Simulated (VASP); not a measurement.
Crystal: NiTe2.

```
Ni Te
1.0
     0.00000    3.22948    3.22948
     3.22948    0.00000    3.22948
     3.22948    3.22948    0.00000
Ni Te
1 2
Direct
  0.00000 0.00000 0.00000
  0.25000 0.25000 0.25000
  0.75000 0.75000 0.75000
```

* Program: VASP 6.6.1
* Task: relaxation of cell and atoms
* Functional: r2SCAN
* Dispersion: rVV10
* Potentials or basis: VASP PAW PBE potentials, release 64 (Ni, Te)
* Cutoff: 660 eV
* k mesh: 6 × 6 × 6
* Occupations: fermi-dirac, width 0.03 eV
* Spin: no spin polarisation

At the start: pressure 2.5 GPa; volume 22.45 Å³/atom.

Question: Where does the relaxation end?

Answer: Over 3 steps the energy falls by 4.9 meV/atom and the volume is 23.11 Å³/atom (+2.9 %); space group Fm-3m (No. 225, to 0.1 Å) before and after.

The path:
```csv
step,energy change (eV),largest force (eV/Å),pressure (GPa),volume (Å³)
1,0.0000,0.0000,2.46,67.36
2,-0.0075,0.0000,-1.57,70.78
3,-0.0147,0.0000,0.01,69.34
```

Final structure:
```yaml
crystal:
  lattice:
    - [0.00000, 3.26071, 3.26071]
    - [3.26071, 0.00000, 3.26071]
    - [3.26071, 3.26071, 0.00000]
  atoms:
    - { symbol: Ni, position: [0.00000, 0.00000, 0.00000] }
    - { symbol: Te, position: [0.25000, 0.25000, 0.25000] }
    - { symbol: Te, position: [0.75000, 0.75000, 0.75000] }
```

Caveat: the structure was generated, so it needn't be the stable form of NiTe2; the PAW data sets were made with another functional, which shifts forces and pressure a little.

Timing: the VASP run behind this (3 atoms in its input) took 13 min of wall time on one MPI rank of Intel Xeon 8481C. The command was `mpirun -np 1 vasp_std > vasp.out`. The host was shared with other jobs.
